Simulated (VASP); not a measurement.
# H3C2N in VASP: a series of runs

H3C2N is run at these levels: PBE+D3(BJ); tasks: single point.

All numbers are computed with VASP 6.6.1; they aren't measurements. Logs are shortened: lines on timing, memory, paths and dates and some standing lists are left out, and cuts for length are marked.

### 1 The cell of the first run

The cell holds a disordered packing, 36 atoms: a = 8.052 Å, b = 8.052 Å, c = 8.052 Å, α = 90.00°, β = 90.00°, γ = 90.00°.

### 2 Single point, PBE+D3(BJ)

The input, INCAR:

```
SYSTEM = H3C2N
PREC = Accurate ; ENCUT = 520
EDIFF = 1E-6 ; ISMEAR = -1
SIGMA = 0.02 ; LREAL = Auto
LASPH = .TRUE. ; NELM = 120
ALGO = Normal ; ISIF = 2
LWAVE = .FALSE. ; LCHARG = .FALSE.
GGA = PE ; IVDW = 12
NBANDS = 72 ; GGA_COMPAT = .FALSE.
```

The input, KPOINTS:

```
Automatic mesh
0
G
  1 1 1
  0 0 0
```

The input, POSCAR:

```
H3C2N
1.0
    8.0517480000      0.0000000000      0.0000000000
    0.0000000000      8.0517480000      0.0000000000
    0.0000000000      0.0000000000      8.0517480000
C N H
12 6 18
Direct
    0.0331759074      0.7419222623      0.4981333306
    0.0943415319      0.6711085237      0.6521839721
    0.7080196966      0.7313588978      0.9006896119
    0.8322361602      0.8094094559      1.0049267516
    0.4671856911      0.5309828924      0.4260339123
    0.5204963075      0.4651317890      0.5850378888
    0.3170120594      0.1123409932      0.7911299290
    0.2739180647      0.1301972161      0.6172611999
    0.0611130990      0.2720460902      0.1281644539
   -0.0673733321      0.3273408436      0.2415006729
    0.5537850552      0.0673396553      0.2350622728
    0.6038377460     -0.0127562905      0.3880737617
    0.1434918779      0.6141675438      0.7755388073
    0.9299616511      0.8744639725      1.0891774168
    0.5632260063      0.4121893518      0.7125601255
    0.2402634775      0.1437668959      0.4775723609
   -0.1721838210      0.3719576791      0.3304978803
    0.6422133760     -0.0793289818      0.5101727323
    0.1244600901      0.8278275683      0.4447562710
    0.0060325137      0.6426275454      0.4087893695
   -0.0824462127      0.8110004472      0.5200109467
    0.6913456491      0.8017876303      0.7846221683
    0.7441899854      0.6038054259      0.8682548869
    0.5883570300      0.7252529741      0.9657907451
    0.5553949034      0.4888982126      0.3301349852
    0.3410671102      0.4871472141      0.3977772681
    0.4697660233      0.6677779097      0.4296430024
    0.4530127055      0.1094576031      0.8028636109
    0.2715715497      0.2212254923      0.8597535143
    0.2616224564     -0.0017352730      0.8417028372
    0.1811548511      0.2712414145      0.1933713096
    0.0335480741      0.1437757455      0.0894844740
    0.0659466397      0.3556949549      0.0200446749
    0.5293462540      0.1988857149      0.2586592782
    0.6533780317      0.0565318351      0.1428590054
    0.4395952907      0.0093436946      0.1882568719
```

Potentials or basis: VASP PAW PBE potentials, release 64 (C, N, H).

Started as:

```console
$ cat potpaw_PBE.64/C/POTCAR potpaw_PBE.64/N/POTCAR potpaw_PBE.64/H/POTCAR > POTCAR
$ mpirun -np 1 vasp_gam > vasp.out
```

OUTCAR:

```text
SYSTEM = H3C2N
   PREC = Accurate
   ENCUT = 520
   EDIFF = 1E-6
   ISMEAR = -1
   LREAL = Auto
   LASPH = .TRUE.
   NELM = 120
   ISIF = 2
   GGA = PE
   IVDW = 12
 IVDW          = 12

 ion  position               nearest neighbor table
   1  0.033  0.742  0.498-  19 1.10  20 1.10  21 1.10   2 1.45
   2  0.094  0.671  0.652-  13 1.16   1 1.45
   3  0.708  0.731  0.901-  24 1.10  23 1.10  22 1.10   4 1.45
   4  0.832  0.809  0.005-  14 1.16   3 1.45
   5  0.467  0.531  0.426-  26 1.10  27 1.10  25 1.10   6 1.45
   6  0.520  0.465  0.585-  15 1.16   5 1.45
   7  0.317  0.112  0.791-  29 1.10  30 1.10  28 1.10   8 1.45
   8  0.274  0.130  0.617-  16 1.16   7 1.45
   9  0.061  0.272  0.128-  31 1.10  32 1.10  33 1.10  10 1.45
  10  0.933  0.327  0.242-  17 1.16   9 1.45
  11  0.554  0.067  0.235-  34 1.09  35 1.10  36 1.10  12 1.45
  12  0.604  0.987  0.388-  18 1.16  11 1.45
  13  0.143  0.614  0.776-   2 1.16
  14  0.930  0.874  0.089-   4 1.16
  15  0.563  0.412  0.713-   6 1.16
  16  0.240  0.144  0.478-   8 1.16
  17  0.828  0.372  0.330-  10 1.16
  18  0.642  0.921  0.510-  12 1.16
[... 16 lines left out ...]
  35  0.653  0.057  0.143-  11 1.10
  36  0.440  0.009  0.188-  11 1.10

  LATTYP: Found a simple cubic cell.
 ALAT       =     8.0517480000

  Lattice vectors:

 A1 = (   8.0517480000,   0.0000000000,   0.0000000000)
 A2 = (   0.0000000000,   8.0517480000,   0.0000000000)
 A3 = (   0.0000000000,   0.0000000000,   8.0517480000)

Analysis of symmetry for initial positions (statically):
=====================================================================
 Subroutine PRICEL returns:
 Original cell was already a primitive cell.

 Routine SETGRP: Setting up the symmetry group for a
 simple cubic supercell.

 Subroutine GETGRP returns: Found  1 space group operations
 (whereof  1 operations were pure point group operations)
 out of a pool of 48 trial point group operations.

The static configuration has the point symmetry C_1 .

Analysis of symmetry for dynamics (positions and initial velocities):
=====================================================================
 Subroutine PRICEL returns:
 Original cell was already a primitive cell.

 Routine SETGRP: Setting up the symmetry group for a
 simple cubic supercell.

 Subroutine GETGRP returns: Found  1 space group operations
 (whereof  1 operations were pure point group operations)
 out of a pool of 48 trial point group operations.

The dynamic configuration has the point symmetry C_1 .

 Subroutine INISYM returns: Found  1 space group operations
 (whereof  1 operations are pure point group operations),
 and found     1 'primitive' translations

----------------------------------------------------------------------------------------

                                     Primitive cell

  volume of cell :     522.0000

  direct lattice vectors                    reciprocal lattice vectors
     8.051748000  0.000000000  0.000000000     0.124196634  0.000000000  0.000000000
     0.000000000  8.051748000  0.000000000     0.000000000  0.124196634  0.000000000
     0.000000000  0.000000000  8.051748000     0.000000000  0.000000000  0.124196634

  length of vectors
     8.051748000  8.051748000  8.051748000     0.124196634  0.124196634  0.124196634

  position of ions in fractional coordinates (direct lattice)
     0.033175907  0.741922262  0.498133331
     0.094341532  0.671108524  0.652183972
     0.708019697  0.731358898  0.900689612
     0.832236160  0.809409456  0.004926752
     0.467185691  0.530982892  0.426033912
     0.520496307  0.465131789  0.585037889
[... 28 lines left out ...]
     0.653378032  0.056531835  0.142859005
     0.439595291  0.009343695  0.188256872

  ion indices of the primitive-cell ions
   primitive index   ion index
                 1           1
                 2           2
                 3           3
                 4           4
                 5           5
                 6           6
[... 28 lines left out ...]
                35          35
                36          36

----------------------------------------------------------------------------------------

 KPOINTS: Automatic mesh

Automatic generation of k-mesh.
 Grid dimensions read from file:
 generate k-points for:    1    1    1

 Generating k-lattice:

  Cartesian coordinates                     Fractional coordinates (reciprocal lattice)
     0.124196634  0.000000000  0.000000000     1.000000000  0.000000000  0.000000000
     0.000000000  0.124196634  0.000000000     0.000000000  1.000000000  0.000000000
     0.000000000  0.000000000  0.124196634     0.000000000  0.000000000  1.000000000

  Length of vectors
     0.124196634  0.124196634  0.124196634

  Shift w.r.t. Gamma in fractional coordinates (k-lattice)
     0.000000000  0.000000000  0.000000000

 Subroutine IBZKPT returns following result:
 ===========================================

 Found      1 irreducible k-points:

 Following reciprocal coordinates:
            Coordinates               Weight
  0.000000  0.000000  0.000000      1.000000
   k-points           NKPTS =      1   k-points in BZ     NKDIM =      1   number of bands    NBANDS=     72
   number of dos      NEDOS =    301   number of ions     NIONS =     36
   total plane-waves  NPLWV = 216000
   dimension x,y,z NGX =    60 NGY =   60 NGZ =   60
   dimension x,y,z NGXF=   120 NGYF=  120 NGZF=  120
   ions per type =              12   6  18
   NGX,Y,Z   is equivalent  to a cutoff of  12.39, 12.39, 12.39 a.u.
   NGXF,Y,Z  is equivalent  to a cutoff of  24.78, 24.78, 24.78 a.u.
 SYSTEM =  H3C2N
   PREC   = accura    normal or accurate (medium, high low for compatibility)
   ISTART =      0    job   : 0-new  1-cont  2-samecut
   ICHARG =      2    charge: 1-file 2-atom 10-const
   ISPIN  =      1    spin polarized calculation?
   LNONCOLLINEAR =      F non collinear calculations
   LSORBIT =      F    spin-orbit coupling
   LASPH  =      T    aspherical Exc in radial PAW
   ENCUT  =  520.0 eV  38.22 Ry    6.18 a.u.  14.97 14.97 14.97*2*pi/ulx,y,z
   NELM   =    120;   NELMIN=  2; NELMDL= -5     # of ELM steps
   EDIFF  = 0.1E-05   stopping-criterion for ELM
   LREAL  =      T    real-space projection
   EDIFFG = 0.1E-04   stopping-criterion for IOM
   NSW    =      0    number of steps for IOM
   IBRION =     -1    ionic relax: 0-MD 1-quasi-New 2-CG
   NFREE  =      0    steps in history (QN), initial steepest desc. (CG)
   ISIF   =      2    stress and relaxation
   ISYM   =      2    0-nonsym 1-usesym 2-fastsym
   POTIM  = 0.5000    time-step for ionic-motion
   TEBEG  =    0.0;   TEEND  =   0.0 temperature during run
   PSTRESS=    0.0 pullay stress
   NELECT =      96.0000    total number of electrons
   NUPDOWN=      -1.0000    fix difference up-down
   EMIN   =  10.00;   EMAX   =-10.00  energy-range for DOS
   EFERMI =   0.00;   METHOD = LEGACY
   ISMEAR =    -1;   SIGMA  =   0.02  broadening in eV -4-tet -1-fermi 0-gaus
   EFERMI_NEDOS =   21; number of points for ismear=-14 and -15
   IALGO  =     38    algorithm
   IMIX   =      4    mixing-type and parameters
     AMIX     =   0.40;   BMIX     =  1.00
     AMIX_MAG =   1.60;   BMIX_MAG =  1.00
  volume/ion in A,a.u.               =      14.50        97.85
  Fermi-wavevector in a.u.,A,eV,Ry     =   0.930983  1.759303 11.792568  0.866729
  Thomas-Fermi vector in A             =   2.057429
   LORBIT       =      0    0 simple, 1 ext, 2 COOP (PROOUT), +10 PAW based schemes
   GGA     = PE    functional components
   LHFCALC =     F    Hartree Fock is set to
   AEXX    =    0.0000 exact exchange contribution
   IVDW    =    12    specifies the selected vdW correction
   LEPSILON=     F    determine dielectric tensor
   LRPA    =     F    only Hartree local field effects (RPA)
 non-spin polarized calculation
  energy-cutoff  :      520.00
  volume of cell :      522.00
 maximum number of plane-waves:      6999
 NGX is ok and might be reduce to    60

 number of electron      96.0000004 magnetization

 Free energy of the ion-electron system (eV)
  ---------------------------------------------------
  ext. energy  EPLUGINS =         0.00000000
  ---------------------------------------------------
  free energy    TOTEN  =      -221.35654117 eV

  energy without entropy =     -221.35654117  energy(sigma->0) =     -221.35654117

 E-fermi :  -4.0958     XC(G=0):  -6.2078

 val. band max:       -4.6498779993   @ k =   0.0000   0.0000   0.0000
 cond. band min:       1.7206513724   @ k =   0.0000   0.0000   0.0000
 fundamental gap:      6.3705293717
 Fermi energy:        -4.0958218217

 k-point     1 :       0.0000    0.0000    0.0000
  band No.  band energies     occupation
      1     -19.8130      2.00000
      2     -19.6756      2.00000
      3     -19.6333      2.00000
      4     -19.5451      2.00000
      5     -19.4143      2.00000
      6     -19.3433      2.00000
[... 52 lines left out ...]
     59       3.0034      0.00000
     60       3.0776      0.00000
 [bands above 60 left out]

------------------------ aborting loop because EDIFF is reached ----------------------------------------

 Edisp (eV)   -1.60055

 E8    (eV) :    -0.3818

  FORCE on cell =-STRESS in cart. coord.  units (eV):
  Direction    XX          YY          ZZ          XY          YZ          ZX
  --------------------------------------------------------------------------------------
  -------------------------------------------------------------------------------------
  Total      -0.40642    -0.87042    -0.14129    -0.30811     0.62068    -0.00634
  in kB      -1.24743    -2.67157    -0.43367    -0.94567     1.90504    -0.01946
  external pressure =       -1.45 kB  Pullay stress =        0.00 kB

 VOLUME and BASIS-vectors are now :
 -----------------------------------------------------------------------------
  energy-cutoff  :      520.00
  volume of cell :      522.00
      direct lattice vectors                 reciprocal lattice vectors
     8.051748000  0.000000000  0.000000000     0.124196634  0.000000000  0.000000000
     0.000000000  8.051748000  0.000000000     0.000000000  0.124196634  0.000000000
     0.000000000  0.000000000  8.051748000     0.000000000  0.000000000  0.124196634

 POSITION                                       TOTAL-FORCE (eV/Angst)
 -----------------------------------------------------------------------------------
      0.26712      5.97377      4.01084        -0.012410     -0.034668      0.024570
      0.75961      5.40360      5.25122        -0.117027      0.154745     -0.332536
      5.70080      5.88872      7.25213         0.069319     -0.036404     -0.024231
      6.70096      6.51716      0.03967        -0.222910     -0.135419     -0.193607
      3.76166      4.27534      3.43032         0.075805      0.036971     -0.002331
      4.19091      3.74512      4.71058        -0.077009      0.081849     -0.152857
[... 28 lines left out ...]
      5.26084      0.45518      1.15026         0.018058     -0.002762     -0.000499
      3.53951      0.07523      1.51580        -0.016497      0.001005     -0.005664
 -----------------------------------------------------------------------------------
    total drift:                               -0.009199     -0.002720     -0.003907

  FREE ENERGIE OF THE ION-ELECTRON SYSTEM (eV)
  ---------------------------------------------------
  free  energy   TOTEN  =      -222.9570924632 eV

  energy  without entropy=     -222.9570924632  energy(sigma->0) =     -222.95709246
```

It took 61 s on 1 thread of Intel Xeon 8481C, shared host; peak memory 0.47 GiB.

What came out:

| Property | Result |
| --- | --- |
| Free energy | -222.9571 eV |
| Pressure | -0.1 GPa |
| Largest force | 0.390 eV/Å |
| Band gap on the k mesh | 6.37 eV |
| Dispersion energy per atom | -0.044 eV |

Forces in eV/Å, atoms in the order of the input:
```
C   -0.012 -0.035  0.025
C   -0.117  0.155 -0.333
C    0.069 -0.036 -0.024
C   -0.223 -0.135 -0.194
C    0.076  0.037 -0.002
C   -0.077  0.082 -0.153
C    0.018  0.055 -0.013
C    0.077 -0.042  0.343
C   -0.019  0.064  0.024
C    0.185 -0.066 -0.179
C    0.001 -0.032  0.018
C   -0.098  0.173 -0.301
N    0.102 -0.174  0.307
N    0.208  0.139  0.152
N    0.062 -0.076  0.102
N   -0.072  0.043 -0.320
N   -0.120  0.078  0.059
N    0.097 -0.163  0.341
H    0.007  0.016 -0.005
H   -0.015 -0.007 -0.005
H   -0.011  0.002  0.008
H    0.013 -0.012  0.027
H    0.007  0.044  0.022
H   -0.022 -0.004  0.012
H   -0.088  0.045  0.086
H    0.036  0.013  0.006
H   -0.024 -0.127  0.037
H   -0.059 -0.041 -0.014
H    0.029 -0.065 -0.037
H    0.012  0.011  0.009
H   -0.067  0.008 -0.021
H    0.008  0.035 -0.018
H    0.018 -0.043  0.035
H   -0.001  0.060  0.011
H    0.018 -0.003  0.000
H   -0.016  0.001 -0.006
```

Stress tensor (GPa, compression positive):
```
-0.12 -0.09  0.00
-0.09 -0.27  0.19
 0.00  0.19 -0.04
```

Levels at points of the mesh, in eV from the valence-band top:
| k point | band 44 | band 45 | band 46 | band 47 | band 48 | band 49 | band 50 | band 51 | band 52 | band 53 |
| --- | --- | --- | --- | --- | --- | --- | --- | --- | --- | --- |
| (0.00, 0.00, 0.00) | -0.28 | -0.18 | -0.14 | -0.05 | 0.00 | 6.37 | 6.82 | 6.86 | 7.06 | 7.12 |

Caveat: the k points lie up to 0.78 Å⁻¹ apart.

(Part 1 of 2 ends here.)
